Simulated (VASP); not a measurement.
# Fe (Fmmm) in VASP: vibrations by perturbation theory with PBEsol

Aim: the vibrations by perturbation theory of Fe with PBEsol.

Program: VASP 6.6.1. These are calculated values, not measurements. Logs are shortened: lines on timing, memory, paths and dates and some standing lists are left out, and cuts for length are marked.

## (1) The cell of the first run

Symmetry: Fmmm, No. 69, orthorhombic system. Conventional cell: a = 2.997 Å, b = 3.883 Å, c = 3.930 Å, α = 90.00°, β = 90.00°, γ = 90.00°. Fe (site symmetry mmm) has 14 Fe at 2.45 to 3.00 Å within 3.2 Å.

## (2) Vibrations by perturbation theory, PBEsol, collinear spin, ferromagnetic start

File INCAR:

```
SYSTEM = Fe
PREC = Accurate ; ENCUT = 600
EDIFF = 1E-8 ; ISMEAR = -1
SIGMA = 0.05 ; LREAL = .False.
LASPH = .True. ; NELM = 200
ALGO = Normal ; ISIF = 2
LWAVE = .False. ; LCHARG = .False.
ISPIN = 2 ; MAGMOM = 3
LORBIT = 11 ; LMAXMIX = 4
GGA = PS ; IBRION = 8
NSW = 1 ; GGA_COMPAT = .False.
```

File KPOINTS:

```
Automatic mesh
0
Gamma
  12 12 12
  0 0 0
```

File POSCAR:

```
Fe
1.0
    0.0000000000      1.9417396906      1.9651051623
    1.4984397099      0.0000000000      1.9651051623
    1.4984397099      1.9417396906      0.0000000000
Fe
1
Direct
    0.0000000000      0.0000000000      0.0000000000
```

Potentials or basis: VASP PAW PBE potentials, release 64 (Fe).

Command:

```
$ cat potpaw_PBE.64/Fe/POTCAR > POTCAR
$ mpirun -np 1 vasp_std > vasp.out
```

OUTCAR:

```text
SYSTEM = Fe
   PREC = Accurate
   ENCUT = 600
   EDIFF = 1E-8
   ISMEAR = -1
   LREAL = .False.
   LASPH = .True.
   NELM = 200
   ISIF = 2
   ISPIN = 2
   LORBIT = 11
   GGA = PS
   IBRION = 8
   NSW = 1

 ion  position               nearest neighbor table
   1  0.000  0.000  0.000-

  LATTYP: Found a face centered orthorhombic cell.
 ALAT       =     2.9968794198
 B/A-ratio  =     1.2958410524
 C/A-ratio  =     1.3114342535

  Lattice vectors:

 A1 = (   0.0000000000,   1.9417396906,   1.9651051623)
 A2 = (   1.4984397099,   0.0000000000,   1.9651051623)
 A3 = (   1.4984397099,   1.9417396906,   0.0000000000)

Analysis of symmetry for initial positions (statically):
=====================================================================
 Subroutine PRICEL returns:
 Original cell was already a primitive cell.

 Routine SETGRP: Setting up the symmetry group for a
 face centered orthorhombic supercell.

 Subroutine GETGRP returns: Found  8 space group operations
 (whereof  8 operations were pure point group operations)
 out of a pool of  8 trial point group operations.

The static configuration has the point symmetry D_2h.

Analysis of symmetry for dynamics (positions and initial velocities):
=====================================================================
 Subroutine PRICEL returns:
 Original cell was already a primitive cell.

 Routine SETGRP: Setting up the symmetry group for a
 face centered orthorhombic supercell.

 Subroutine GETGRP returns: Found  8 space group operations
 (whereof  8 operations were pure point group operations)
 out of a pool of  8 trial point group operations.

The dynamic configuration has the point symmetry D_2h.

Analysis of structural, dynamic, and magnetic symmetry:
=====================================================================
 Subroutine PRICEL returns:
 Original cell was already a primitive cell.

 Routine SETGRP: Setting up the symmetry group for a
 face centered orthorhombic supercell.

 Subroutine GETGRP returns: Found  8 space group operations
 (whereof  8 operations were pure point group operations)
 out of a pool of  8 trial point group operations.

The overall configuration has the point symmetry D_2h.

 Subroutine INISYM returns: Found  8 space group operations
 (whereof  8 operations are pure point group operations),
 and found     1 'primitive' translations

----------------------------------------------------------------------------------------

                                     Primitive cell

  volume of cell :      11.4353

  direct lattice vectors                    reciprocal lattice vectors
     0.000000000  1.941739691  1.965105162    -0.333680426  0.257501045  0.254439309
     1.498439710  0.000000000  1.965105162     0.333680426 -0.257501045  0.254439309
     1.498439710  1.941739691  0.000000000     0.333680426  0.257501045 -0.254439309

  length of vectors
     2.762605894  2.471226388  2.452687218     0.492329947  0.492329947  0.492329947

  position of ions in fractional coordinates (direct lattice)
     0.000000000  0.000000000  0.000000000

  ion indices of the primitive-cell ions
   primitive index   ion index
                 1           1

----------------------------------------------------------------------------------------

 KPOINTS: Automatic mesh

Automatic generation of k-mesh.
 Grid dimensions read from file:
 generate k-points for:   12   12   12

 Generating k-lattice:

[... 108 lines left out ...]

  energy without entropy =       -8.87819665  energy(sigma->0) =       -8.88196287

 E-fermi :   5.6081     XC(G=0): -13.2387

 val. band max:        5.6026791658   @ k =  -0.4167   0.1667   0.1667
 cond. band min:       5.6094073052   @ k =  -0.3333   0.2500   0.1667
 fundamental gap:      0.0067281394
 Fermi energy:         5.6080704647

 spin component 1

 k-point     1 :       0.0000    0.0000    0.0000
  band No.  band energies     occupation
      1      -2.8855      1.00000
      2       3.1319      1.00000
      3       3.2249      1.00000
      4       3.5597      1.00000
      5       4.2986      1.00000
      6       4.6946      1.00000
      7      29.3831      0.00000
      8      30.8617      0.00000
      9      31.1238      0.00000
     10      35.0575      0.00000
[... 287 lines left out ...]
 k-point    24 :      -0.4167    0.1667    0.0000
  band No.  band energies     occupation
      1       1.2264      1.00000
      2       2.3964      1.00000
      3       3.4966      1.00000
      4       4.3996      1.00000
      5       5.0905      0.99997
      6       8.6071      0.00000
      7      12.7329      0.00000
      8      19.8638      0.00000
      9      25.4248      0.00000
     10      31.9057      0.00000

 [... further k-points ...]

 spin component 2

 k-point     1 :       0.0000    0.0000    0.0000
  band No.  band energies     occupation
      1      -2.6175      1.00000
      2       5.0433      0.99999
      3       5.1805      0.99981
      4       5.6735      0.21262
      5       6.8707      0.00000
      6       7.4628      0.00000
      7      29.2719      0.00000
      8      30.7999      0.00000
      9      31.0922      0.00000
     10      35.4967      0.00000
[... 300 lines left out ...]
 [... further k-points ...]

------------------------ aborting loop because EDIFF is reached ----------------------------------------

  FORCE on cell =-STRESS in cart. coord.  units (eV):
  Direction    XX          YY          ZZ          XY          YZ          ZX
  --------------------------------------------------------------------------------------
  -------------------------------------------------------------------------------------
  Total       -1.0308150     -0.3997278     -0.5535945      0.0000000      0.0000000      0.0000000
  in kB     -144.4259579    -56.0052645    -77.5633004      0.0000000      0.0000000      0.0000000
  external PRESSURE =     -92.6648409 kB  Pullay stress =       0.0000000 kB

 VOLUME and BASIS-vectors are now :
 -----------------------------------------------------------------------------
  energy-cutoff  :      600.00
  volume of cell :       11.44
      direct lattice vectors                 reciprocal lattice vectors
     0.000000000  1.941739691  1.965105162    -0.333680426  0.257501045  0.254439309
     1.498439710  0.000000000  1.965105162     0.333680426 -0.257501045  0.254439309
     1.498439710  1.941739691  0.000000000     0.333680426  0.257501045 -0.254439309

 POSITION                                       TOTAL-FORCE (eV/Angst)
 -----------------------------------------------------------------------------------
      0.00000      0.00000      0.00000         0.000000      0.000000      0.000000
 -----------------------------------------------------------------------------------
    total drift:                               -0.000000     -0.000000     -0.000000

  FREE ENERGIE OF THE ION-ELECTRON SYSTEM (eV)
  ---------------------------------------------------
  free  energy   TOTEN  =        -8.8857290778 eV

  energy  without entropy=       -8.8781966539  energy(sigma->0) =       -8.88196287

[... ionic steps 2 to 3 ...]

--------------------------------------- Ionic step        4  -------------------------------------------

------------------------ aborting loop because EDIFF is reached ----------------------------------------

--------------------------------------- Ionic step        5  -------------------------------------------

------------------------ aborting loop because EDIFF is reached ----------------------------------------

--------------------------------------- Ionic step        6  -------------------------------------------

 Free energy of the ion-electron system (eV)
  ---------------------------------------------------
  ---------------------------------------------------
  free energy    TOTEN  =        -0.15222946 eV

  energy without entropy =       -0.15222946

------------------------ aborting loop because EDIFF is reached ----------------------------------------

 INTERNAL STRAIN TENSOR  FOR ION    1  DIRECTION 3   (eV/Angst):
 -----------------------------------------------------------------------------
    -0.00287  0.00000  0.00000
     0.00000  0.01068  0.00000
     0.00000  0.00000 -0.00227

 INTERNAL STRAIN TENSOR FOR ION    1 for displacements in x,y,z  (eV/Angst):
          X           Y           Z          XY          YZ          ZX
  --------------------------------------------------------------------------------
  x     0.00000     0.00000     0.00000     0.00000     0.00000     0.00000
  y     0.00000     0.00000     0.00000     0.00000     0.00000     0.00000
  z     0.00000     0.00000     0.00000     0.00000     0.00000     0.00000

 SECOND DERIVATIVES (NOT SYMMETRIZED)
 ------------------------------------
               1X          1Y          1Z
  1X     0.023724    0.000000    0.000000
  1Y     0.000000    0.010508    0.000000
  1Z     0.000000    0.000000    0.024312

 Eigenvectors and eigenvalues of the dynamical matrix
 ----------------------------------------------------

   1 f/i=    0.214438 THz     1.347353 2PiTHz    7.152881 cm-1     0.886844 meV
             X         Y         Z           dx          dy          dz
      0.000000  0.000000  0.000000     0.000000    1.000000    0.000000

   2 f/i=    0.322212 THz     2.024520 2PiTHz   10.747849 cm-1     1.332563 meV
             X         Y         Z           dx          dy          dz
      0.000000  0.000000  0.000000     1.000000    0.000000    0.000000

   3 f/i=    0.326181 THz     2.049454 2PiTHz   10.880216 cm-1     1.348974 meV
             X         Y         Z           dx          dy          dz
      0.000000  0.000000  0.000000     0.000000    0.000000    1.000000

--------------------------------------------------------------------------------------------------------

 ELASTIC MODULI CONTR FROM IONIC RELAXATION (kBar)
 Direction    XX          YY          ZZ          XY          YZ          ZX
 --------------------------------------------------------------------------------
 XX           0.0000      0.0000      0.0000      0.0000      0.0000      0.0000
 YY           0.0000      0.0000      0.0000      0.0000      0.0000      0.0000
 ZZ           0.0000      0.0000      0.0000      0.0000      0.0000      0.0000
 XY           0.0000      0.0000      0.0000      0.0000      0.0000      0.0000
 YZ           0.0000      0.0000      0.0000      0.0000      0.0000      0.0000
 ZX           0.0000      0.0000      0.0000      0.0000      0.0000      0.0000
 --------------------------------------------------------------------------------

 total charge

# of ion       s       p       d       tot
------------------------------------------
    1        0.489   0.540   6.231   7.260

 magnetization (x)

# of ion       s       p       d       tot
------------------------------------------
    1       -0.013  -0.050   2.297   2.234
```

Wall time 10 min (1 thread of Oxide Virtual Turin-like, shared host); peak memory 0.24 GiB.

Results:

```
Net moment                                            : 2.24 μB per cell
Site moments                                          : Fe +2.23 μB
Valence electrons inside the program's atomic spheres : Fe 7.26
```

Caveat: the cell stands under pressure or tension, which shifts response properties; some modes are imaginary; the PAW data sets were made with another functional, which shifts forces and pressure a little.
